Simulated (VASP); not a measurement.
# SrTiO3 (Pm-3m) in VASP: single point with PBEsol

Aim: the single point of SrTiO3 with PBEsol.

Everything below comes from runs of VASP 6.6.1. Logs are shortened: lines on timing, memory, paths and dates and some standing lists are left out, and cuts for length are marked.

### Step 1. The cell of the first run

The structure is cubic, space group Pm-3m (No. 221). Conventional cell: a = 3.891 Å, b = 3.891 Å, c = 3.891 Å, α = 90.00°, β = 90.00°, γ = 90.00°. Sr (site symmetry m-3m) has 12 O at 2.75 Å and 8 Ti at 3.37 Å within 3.6 Å. Ti (site symmetry m-3m) has 6 O at 1.95 Å within 2.6 Å. O (site symmetry 4/mmm) has 2 Ti at 1.95 Å within 2.6 Å.

### Step 2. Single point, PBEsol

File INCAR:

```
PREC = Accurate ; ENCUT = 600
EDIFF = 1E-6 ; ISMEAR = 0
SIGMA = 0.02 ; LREAL = False
LASPH = True ; NELM = 120
ALGO = Normal ; ISIF = 2
LWAVE = False ; LCHARG = False
GGA = PS ; NBANDS = 28
GGA_COMPAT = False
```

File KPOINTS:

```
Automatic mesh
0
Gamma
  4 4 4
```

File POSCAR:

```
SrTiO3
1.0
    3.8911204487      0.0000000000      0.0000000000
    0.0000000000      3.8911204487      0.0000000000
    0.0000000000      0.0000000000      3.8911204487
Sr Ti O
1 1 3
Direct
    0.5000000000      0.5000000000      0.5000000000
    0.0000000000      0.0000000000      0.0000000000
    0.5000000000      0.0000000000      0.0000000000
    0.0000000000      0.5000000000      0.0000000000
    0.0000000000      0.0000000000      0.5000000000
```

Potentials or basis: VASP PAW PBE potentials, release 64 (Sr_sv, Ti_sv, O).

Launch:

```bash
$ cat potpaw_PBE.64/Sr_sv/POTCAR potpaw_PBE.64/Ti_sv/POTCAR potpaw_PBE.64/O/POTCAR > POTCAR
$ mpirun -np 1 vasp_std > vasp.out
```

OUTCAR:

```text
PREC = Accurate
   ENCUT = 600
   EDIFF = 1E-6
   ISMEAR = 0
   LREAL = False
   LASPH = True
   NELM = 120
   ISIF = 2
   GGA = PS

 ion  position               nearest neighbor table
   1  0.500  0.500  0.500-   3 2.75   4 2.75   5 2.75   3 2.75   4 2.75   3 2.75   5 2.75   3 2.75
                             4 2.75   5 2.75   4 2.75   5 2.75   2 3.37   2 3.37   2 3.37   2 3.37
   2  0.000  0.000  0.000-   3 1.95   4 1.95   5 1.95   5 1.95   4 1.95   3 1.95   1 3.37   1 3.37
                             1 3.37   1 3.37   1 3.37   1 3.37   1 3.37   1 3.37
   3  0.500  0.000  0.000-   2 1.95   2 1.95   1 2.75   1 2.75   1 2.75   1 2.75
   4  0.000  0.500  0.000-   2 1.95   2 1.95   1 2.75   1 2.75   1 2.75   1 2.75
   5  0.000  0.000  0.500-   2 1.95   2 1.95   1 2.75   1 2.75   1 2.75   1 2.75

  LATTYP: Found a simple cubic cell.
 ALAT       =     3.8911204487

  Lattice vectors:

 A1 = (   3.8911204487,   0.0000000000,   0.0000000000)
 A2 = (   0.0000000000,   3.8911204487,   0.0000000000)
 A3 = (   0.0000000000,   0.0000000000,   3.8911204487)

Analysis of symmetry for initial positions (statically):
=====================================================================
 Subroutine PRICEL returns:
 Original cell was already a primitive cell.

 Routine SETGRP: Setting up the symmetry group for a
 simple cubic supercell.

 Subroutine GETGRP returns: Found 48 space group operations
 (whereof 48 operations were pure point group operations)
 out of a pool of 48 trial point group operations.

The static configuration has the point symmetry O_h .

Analysis of symmetry for dynamics (positions and initial velocities):
=====================================================================
 Subroutine PRICEL returns:
 Original cell was already a primitive cell.

 Routine SETGRP: Setting up the symmetry group for a
 simple cubic supercell.

 Subroutine GETGRP returns: Found 48 space group operations
 (whereof 48 operations were pure point group operations)
 out of a pool of 48 trial point group operations.

The dynamic configuration has the point symmetry O_h .

 Subroutine INISYM returns: Found 48 space group operations
 (whereof 48 operations are pure point group operations),
 and found     1 'primitive' translations

----------------------------------------------------------------------------------------

                                     Primitive cell

  volume of cell :      58.9147

  direct lattice vectors                    reciprocal lattice vectors
     3.891120449  0.000000000  0.000000000     0.256995386  0.000000000  0.000000000
[... 82 lines left out ...]
   NFREE  =      0    steps in history (QN), initial steepest desc. (CG)
   ISIF   =      2    stress and relaxation
   ISYM   =      2    0-nonsym 1-usesym 2-fastsym
   POTIM  = 0.5000    time-step for ionic-motion
   TEBEG  =    0.0;   TEEND  =   0.0 temperature during run
   PSTRESS=    0.0 pullay stress
   NELECT =      40.0000    total number of electrons
   NUPDOWN=      -1.0000    fix difference up-down
   EMIN   =  10.00;   EMAX   =-10.00  energy-range for DOS
   EFERMI =   0.00;   METHOD = LEGACY
   ISMEAR =     0;   SIGMA  =   0.02  broadening in eV -4-tet -1-fermi 0-gaus
   EFERMI_NEDOS =   21; number of points for ismear=-14 and -15
   IALGO  =     38    algorithm
   IMIX   =      4    mixing-type and parameters
     AMIX     =   0.40;   BMIX     =  1.00
     AMIX_MAG =   1.60;   BMIX_MAG =  1.00
  volume/ion in A,a.u.               =      11.78        79.52
  Fermi-wavevector in a.u.,A,eV,Ry     =   1.438865  2.719061 28.168597  2.070333
  Thomas-Fermi vector in A             =   2.557785
   LORBIT       =      0    0 simple, 1 ext, 2 COOP (PROOUT), +10 PAW based schemes
   GGA     = PS    functional components
   LHFCALC =     F    Hartree Fock is set to
   AEXX    =    0.0000 exact exchange contribution
   IVDW    =     0    specifies the selected vdW correction
   LEPSILON=     F    determine dielectric tensor
   LRPA    =     F    only Hartree local field effects (RPA)
 non-spin polarized calculation
 Gauss-broadening in eV      SIGMA  =   0.02
  energy-cutoff  :      600.00
  volume of cell :       58.91
 maximum number of plane-waves:      1986
 NGX is ok and might be reduce to    32

 number of electron      39.9999983 magnetization

 Free energy of the ion-electron system (eV)
  ---------------------------------------------------
  ext. energy  EPLUGINS =         0.00000000
  ---------------------------------------------------
  free energy    TOTEN  =       -42.00307337 eV

  energy without entropy =      -42.00307337  energy(sigma->0) =      -42.00307337

 E-fermi :   4.2895     XC(G=0): -11.5966

 val. band max:        4.1174272579   @ k =   0.5000   0.5000   0.5000
 cond. band min:       5.9178747179   @ k =   0.0000   0.0000   0.0000
 fundamental gap:      1.8004474601
 Fermi energy:         4.2895356365

 k-point     1 :       0.0000    0.0000    0.0000
  band No.  band energies     occupation
      1     -52.0667      2.00000
      2     -28.4984      2.00000
      3     -28.4349      2.00000
      4     -28.4349      2.00000
      5     -28.4349      2.00000
      6     -13.2825      2.00000
[... 299 lines left out ...]
     27      12.6494      0.00000
     28      12.6494      0.00000

------------------------ aborting loop because EDIFF is reached ----------------------------------------

  FORCE on cell =-STRESS in cart. coord.  units (eV):
  Direction    XX          YY          ZZ          XY          YZ          ZX
  --------------------------------------------------------------------------------------
  -------------------------------------------------------------------------------------
  Total        0.2104380      0.2104380      0.2104380     -0.0000000     -0.0000000     -0.0000000
  in kB        5.7228295      5.7228295      5.7228295     -0.0000000     -0.0000000     -0.0000000
  external PRESSURE =       5.7228295 kB  Pullay stress =       0.0000000 kB

 VOLUME and BASIS-vectors are now :
 -----------------------------------------------------------------------------
  energy-cutoff  :      600.00
  volume of cell :       58.91
      direct lattice vectors                 reciprocal lattice vectors
     3.891120449  0.000000000  0.000000000     0.256995386  0.000000000  0.000000000
     0.000000000  3.891120449  0.000000000     0.000000000  0.256995386  0.000000000
     0.000000000  0.000000000  3.891120449     0.000000000  0.000000000  0.256995386

 POSITION                                       TOTAL-FORCE (eV/Angst)
 -----------------------------------------------------------------------------------
      1.94556      1.94556      1.94556         0.000000      0.000000      0.000000
      0.00000      0.00000      0.00000         0.000000      0.000000      0.000000
      1.94556      0.00000      0.00000         0.000000      0.000000      0.000000
      0.00000      1.94556      0.00000         0.000000      0.000000      0.000000
      0.00000      0.00000      1.94556         0.000000      0.000000      0.000000
 -----------------------------------------------------------------------------------
    total drift:                                0.000000      0.000000     -0.000000

  FREE ENERGIE OF THE ION-ELECTRON SYSTEM (eV)
  ---------------------------------------------------
  free  energy   TOTEN  =       -42.0030733721 eV

  energy  without entropy=      -42.0030733721  energy(sigma->0) =      -42.00307337
```

OSZICAR:

```text
N       E                     dE             d eps       ncg     rms          rms(c)
DAV:   1     0.441293689553E+03    0.44129E+03   -0.22560E+04   560   0.172E+03
DAV:   2    -0.674991607862E+01   -0.44804E+03   -0.42693E+03   628   0.452E+02
DAV:   3    -0.491729807274E+02   -0.42423E+02   -0.42063E+02   672   0.141E+02
DAV:   4    -0.515545065511E+02   -0.23815E+01   -0.23751E+01   912   0.278E+01
DAV:   5    -0.516119090788E+02   -0.57403E-01   -0.57314E-01   728   0.360E+00    0.273E+01
DAV:   6    -0.420654588934E+02    0.95465E+01   -0.48733E+01   752   0.633E+01    0.156E+01
DAV:   7    -0.420866692288E+02   -0.21210E-01   -0.67957E+00   708   0.191E+01    0.113E+01
DAV:   8    -0.421344951443E+02   -0.47826E-01   -0.15972E+00   636   0.138E+01    0.354E+00
DAV:   9    -0.420115234005E+02    0.12297E+00   -0.44052E-01   660   0.691E+00    0.110E+00
DAV:  10    -0.420096117843E+02    0.19116E-02   -0.93599E-02   704   0.200E+00    0.795E-01
DAV:  11    -0.420031008403E+02    0.65109E-02   -0.22620E-02   796   0.152E+00    0.170E-01
DAV:  12    -0.420030808537E+02    0.19987E-04   -0.17452E-03   680   0.419E-01    0.102E-01
DAV:  13    -0.420030864179E+02   -0.55641E-05   -0.58858E-04   808   0.187E-01    0.503E-02
DAV:  14    -0.420030779199E+02    0.84979E-05   -0.40386E-05   712   0.530E-02    0.272E-02
DAV:  15    -0.420030740926E+02    0.38273E-05   -0.16017E-05   796   0.333E-02    0.179E-02
DAV:  16    -0.420030733721E+02    0.72052E-06   -0.85338E-06   648   0.288E-02
   1 F= -.42003073E+02 E0= -.42003073E+02  d E =-.365161E-35
```

It took 39 s on 1 thread of Intel Xeon (Emerald Rapids), shared host; peak memory 0.18 GiB.

Results:

- Free energy: -42.0031 eV
- Pressure: 0.6 GPa
- Band gap on the k mesh: 1.80 eV (least direct gap 2.15 eV)

Caveat: the PAW data sets were made with another functional, which shifts forces and pressure a little. A k mesh can miss the band edges.
